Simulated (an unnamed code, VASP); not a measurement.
Two plane-wave programs on CsH6

Contents of INCAR:

```
SYSTEM = CsH6
PREC = Accurate
ENCUT = 600
EDIFF = 1E-6
ISMEAR = 0
SIGMA = 0.1
LREAL = .False.
LASPH = .True.
NELM = 80
ALGO = Fast
ISIF = 3
LWAVE = .False.
LCHARG = .False.
GGA = PE
IBRION = 2
NSW = 100
EDIFFG = -0.015
```

Contents of KPOINTS:

```
Automatic mesh
0
Gamma
  6 6 4
  0 0 0
```

Contents of POSCAR:

```
CsH6
1.0
    5.6306557776      0.0283347530     -0.0026402256
   -2.7907892729      4.7993388964     -0.1058862021
   -0.0031367755     -0.1470727205      6.6607425814
Cs H
1 6
Direct
   -0.0065389444      0.0107092495      0.4967222925
    0.4934215867      0.5024530901      0.0607237022
    0.0035066801      0.5015302061      0.0614906508
    0.5012882951      0.9804017849      0.0535474962
   -0.0059463362      0.4976136913      0.9368187810
    0.5074144957      1.0004230523      0.9471726305
    0.5068542229      0.5068689257      0.9435244466
```

Input for the unnamed code:

```yaml
crystal:
  lattice:
    - [5.6306557776, 0.028334753, -0.0026402256]
    - [-2.7907892729, 4.7993388964, -0.1058862021]
    - [-0.0031367755, -0.1470727205, 6.6607425814]
  atoms:
    - { symbol: Cs, position: [-0.0065389444, 0.0107092495, 0.4967222925] }
    - { symbol: H, position: [0.4934215867, 0.5024530901, 0.0607237022] }
    - { symbol: H, position: [0.0035066801, 0.5015302061, 0.0614906508] }
    - { symbol: H, position: [0.5012882951, 0.9804017849, 0.0535474962] }
    - { symbol: H, position: [-0.0059463362, 0.4976136913, 0.936818781] }
    - { symbol: H, position: [0.5074144957, 1.0004230523, 0.9471726305] }
    - { symbol: H, position: [0.5068542229, 0.5068689257, 0.9435244466] }
basis:
  ecutwfc: 420
kpoints:
  mp_grid: { grid: [6, 6, 4] }
hamiltonian:
  xc: pbe
scf:
  occupations: { method: gaussian, width: 0.1 }
output:
  forces: true
  stress: true
  eigenvalues: true
relax:
  adjacent_minimum: "off"
  f_tol: 0.015
  max_steps: 120
  cell: { stress_tol: 0.15 }
```

Change from the starting cell: cell x1, atoms moved at random (sigma 0.05 Å) and cell strained at random (1.5 %), then relaxed without symmetry.

Alike in both runs: task relaxation of cell and atoms; functional PBE; k mesh 6 × 6 × 4; occupations gaussian, width 0.1 eV; no spin polarisation.

|  | VASP | unnamed code |
| --- | --- | --- |
| version | VASP 6.6.1 | unnamed code |
| potentials or method | VASP PAW PBE potentials, release 64 (Cs_sv, H) | scalar-relativistic, plane waves, PAW |
| plane-wave cutoff (eV) | 600 | 420 |
| valence electrons in the cell | 15 | 15 |

```tsv
	VASP	unnamed code	unnamed code less VASP
gap on the k mesh at the Fermi level, each at its own relaxed structure (eV)	none	none	-
relaxed volume (Å³/atom)	25.28	25.65	+0.368
relaxed length of the cell vector where the two differ most in proportion (Å)	6.598	6.635	+0.0368
```

A gap of «none» marks a metal or a gap that the smearing closes.

Neither program's run includes spin-orbit coupling.

Run times:

|  | unnamed code | VASP |
| --- | --- | --- |
| wall time | 110 s | not given |
| run on | 1 thread | 1 core |
| processor | Arm Neoverse V2 | virtual AMD Turin |
| launch command | `dft run input.yaml --threads 1 --pin off --max-ram 2048MiB --backend cpu --events-out ev --progress --plain --runs-dir out` | `mpirun -np 1 vasp_std > vasp.out` |

Each time is that of a single run on a host shared with other jobs, which can slow it. The unnamed code's time covers its whole relaxation, of 6 steps. The unnamed code was a development build.
